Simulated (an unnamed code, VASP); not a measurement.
**One calculation of Zn4SiN, two programs**

The input INCAR:

```
SYSTEM = Zn4SiN
PREC = Accurate
ENCUT = 520
EDIFF = 1E-6
ISMEAR = 0
SIGMA = 0.1
LREAL = .False.
LASPH = .True.
NELM = 150
ALGO = Normal
ISIF = 2
LWAVE = .False.
LCHARG = .False.
ISPIN = 2
MAGMOM = 0 0 0 0 0 1
LORBIT = 11
GGA = PE
NBANDS = 42
```

KPOINTS

```
regular mesh
0
Gamma
  4 4 4
  0 0 0
```

POSCAR

```
Zn4SiN
1.0
    4.0202562200      0.0000000000      0.0000000000
    0.0000000000      4.0202562200      0.0000000000
    0.0000000000      0.0000000000      5.6977205900
Zn Si N
4 1 1
Direct
    0.5000000000      0.0000000000      0.7565800000
    0.0000000000      0.5000000000      0.2434200000
    0.5000000000      0.0000000000      0.2434200000
    0.0000000000      0.5000000000      0.7565800000
    0.5000000000      0.5000000000      0.5000000000
    0.0000000000      0.0000000000      0.0000000000
```

Input for the unnamed code:

```yaml
crystal:
  lattice:
    - [4.02025622, 0.0, 0.0]
    - [0.0, 4.02025622, 0.0]
    - [0.0, 0.0, 5.69772059]
  atoms:
    - { symbol: Zn, position: [0.5, 0.0, 0.75658] }
    - { symbol: Zn, position: [0.0, 0.5, 0.24342] }
    - { symbol: Zn, position: [0.5, 0.0, 0.24342] }
    - { symbol: Zn, position: [0.0, 0.5, 0.75658] }
    - { symbol: Si, position: [0.5, 0.5, 0.5] }
    - { symbol: "N", position: [0.0, 0.0, 0.0], spin: 1.0 }
basis:
  ecutwfc: 420
kpoints:
  mp_grid: { grid: [4, 4, 4] }
hamiltonian:
  xc: pbe
scf:
  occupations: { method: gaussian, width: 0.1 }
  lower_state_search: "off"
output:
  forces: true
  stress: true
  eigenvalues: true
  populations: true
magnetization:
  spin_polarized: true
```

Change from the starting cell: species swapped into the Na4SeS type (P4/mmm, No. 123).

Alike in both runs: task single point; functional PBE; k mesh 4 × 4 × 4; occupations gaussian, width 0.1 eV; collinear spin.

|  | VASP | unnamed code |
| --- | --- | --- |
| version | VASP 6.6.1 | unnamed code |
| potentials or method | VASP PAW PBE potentials, release 64 (Zn, Si, N) | scalar-relativistic, plane waves, PAW |
| plane-wave cutoff (eV) | 520 | 420 |
| valence electrons in the cell | 57 | 57 |

```tsv
	VASP	unnamed code	unnamed code less VASP
gap on the k mesh at the Fermi level (eV)	none	none	-
pressure (GPa)	-2.0	-2.2	-0.25
traceless stress, the component that is largest in VASP (GPa)	-1.18	-1.17	+0.011
rms of the force components (eV/Å)	0.261	0.262	+0.0013
net moment per atom (μB)	0.00	0.00	0.000
```

Atom by atom the forces differ by 0.001 eV/Å (rms over components). A gap of «none» marks a metal or a gap that the smearing closes. With one functional, cell and mesh, what is left measures potentials, basis and numerics. The unnamed code's warnings: seeded moment not kept.

The k mesh is coarse, so the values compare programs but aren't converged.

Time and hardware:

|  | unnamed code | VASP |
| --- | --- | --- |
| wall time | 9.5 s | not given |
| run on | 1 thread | 1 core |
| processor | Intel Xeon 6975P-C (Granite Rapids) | Intel Xeon 8481C |
| launch command | `dft run input.yaml --threads 1 --pin off --max-ram 2560MiB --backend cpu --events-out ev --progress --plain --runs-dir out` | `mpirun -np 1 vasp_std > vasp.out` |

Each run was timed once on a shared host, so it is rough. A run may also have computed things that aren't shown. The unnamed code was a development build. These times show the scale of the cost.
